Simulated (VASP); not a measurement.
Input of a VASP 6.6.1 run:

The input POSCAR:

```
CdSe
1.0
    4.2789287048      0.0000000000      0.0000000000
   -2.1394643524      3.7056609594      0.0000000000
    0.0000000000      0.0000000000      6.9909803219
Cd Se
2 2
Direct
    0.6666666667      0.3333333333     -0.0001847856
    0.3333333333      0.6666666667      0.4998152144
    0.6666666667      0.3333333333      0.3751847856
    0.3333333333      0.6666666667      0.8751847856
```

File INCAR.step1:

```
SYSTEM = CdSe
PREC     = Accurate       ! precision mode
ENCUT    = 550            ! plane-wave cutoff, eV
ISMEAR   = 0              ! smearing method
SIGMA    = 0.05           ! smearing width, eV
LREAL    = .FALSE.        ! projectors in reciprocal space
LASPH    = .TRUE.         ! aspherical terms in the spheres
NELM     = 120            ! most SCF steps
GGA      = PE             ! functional
ALGO     = Normal         ! electronic algorithm
EDIFF    = 1E-5           ! SCF threshold, eV
LWAVE    = .TRUE.         ! write WAVECAR
LCHARG   = .FALSE.        ! write CHGCAR
GGA_COMPAT= .FALSE.      
IBRION   = 2              ! ionic algorithm
ISIF     = 3              ! what is computed and relaxed
EDIFFG   = -0.005         ! ionic threshold
NELMIN   = 4            
NSW      = 100            ! ionic steps
```

INCAR.step2

```
SYSTEM = CdSe
PREC     = Accurate       ! precision mode
ENCUT    = 550            ! plane-wave cutoff, eV
EDIFF    = 1E-7           ! SCF threshold, eV
ISMEAR   = 0              ! smearing method
SIGMA    = 0.05           ! smearing width, eV
LREAL    = .FALSE.        ! projectors in reciprocal space
LASPH    = .TRUE.         ! aspherical terms in the spheres
NELM     = 120            ! most SCF steps
ALGO     = Normal         ! electronic algorithm
ISIF     = 4              ! what is computed and relaxed
LWAVE    = .FALSE.        ! write WAVECAR
LCHARG   = .FALSE.        ! write CHGCAR
METAGGA  = R2SCAN         ! meta-GGA
LMIXTAU  = .TRUE.       
IBRION   = 2              ! ionic algorithm
NSW      = 60             ! ionic steps
EDIFFG   = -0.01          ! ionic threshold
ISTART   = 1            
GGA_COMPAT= .FALSE.      
NELMIN   = 4
```

The input KPOINTS:

```
regular mesh
0
G
  6 6 4
  0 0 0
```

Potentials or basis: VASP PAW PBE potentials, release 64 (Cd, Se).

The run is started by

```sh
$ cat potpaw_PBE.64/Cd/POTCAR potpaw_PBE.64/Se/POTCAR > POTCAR
$ cp INCAR.step1 INCAR
$ mpirun -np 1 vasp_std > vasp.out
$ cp INCAR.step2 INCAR
$ mpirun -np 1 vasp_std > vasp.out
```

Task: Estimate the band gap on the k mesh.

Result: 1.19 eV.

Forces on the atoms (eV/Å):
```
Cd   0.000  0.000  0.002
Cd   0.000  0.000  0.002
Se   0.000  0.000 -0.002
Se   0.000  0.000 -0.002
```

Caveat: the relaxation stopped at its first step, so nothing moved; the PAW data sets were made with another functional, which shifts forces and pressure a little. r2SCAN opens gaps a little over a GGA but as a rule still falls short of measured ones.

Run time: the r2SCAN cell relaxation behind this (4 atoms in its input) took 10 min on one MPI rank of virtual AMD Turin. The host was shared with other jobs, which can slow a run.
